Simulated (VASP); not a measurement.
Here is a VASP 6.6.1 calculation.

Contents of INCAR:

```
SYSTEM = Cr
PREC = Accurate ; ENCUT = 520
EDIFF = 1E-6 ; ISMEAR = -1
SIGMA = 0.1 ; LREAL = .FALSE.
LASPH = .TRUE. ; NELM = 80
ALGO = Normal ; ISIF = 2
LWAVE = .FALSE. ; LCHARG = .FALSE.
GGA = PS ; NBANDS = 12
```

KPOINTS

```
Automatic mesh
0
G
  15 15 15
  0 0 0
```

The input POSCAR:

```
Cr
1.0
    2.3669188894      0.0000000000      0.0000000000
    0.0000000000      2.3669188894      0.0000000000
    0.0000000000      0.0000000000      2.3669188894
Cr
1
Direct
    0.0000000000      0.0000000000      0.0000000000
```

Potentials or basis: VASP PAW PBE potentials, release 64 (Cr_pv).

Launch:

```console
$ cat potpaw_PBE.64/Cr_pv/POTCAR > POTCAR
$ mpirun -np 1 vasp_std > vasp.out
```

Question: Predict the band gap on the k mesh.

Answer: Zero (band 6 reaches 10.00 eV, above the bottom of band 7 at 8.38 eV).

Question: Estimate the pressure.

Answer: -13.3 GPa.

Caveat: the PAW data sets were made with another functional, which shifts forces and pressure a little; the run has no spin polarisation. Spin polarisation is off, so any magnetic state and its effect on volume and gap are missing.

Run time: the PBEsol single point behind this took 7.2 s (wall time) on one MPI rank of Intel Xeon 6975P-C. The host was shared with other jobs, which can slow a run.
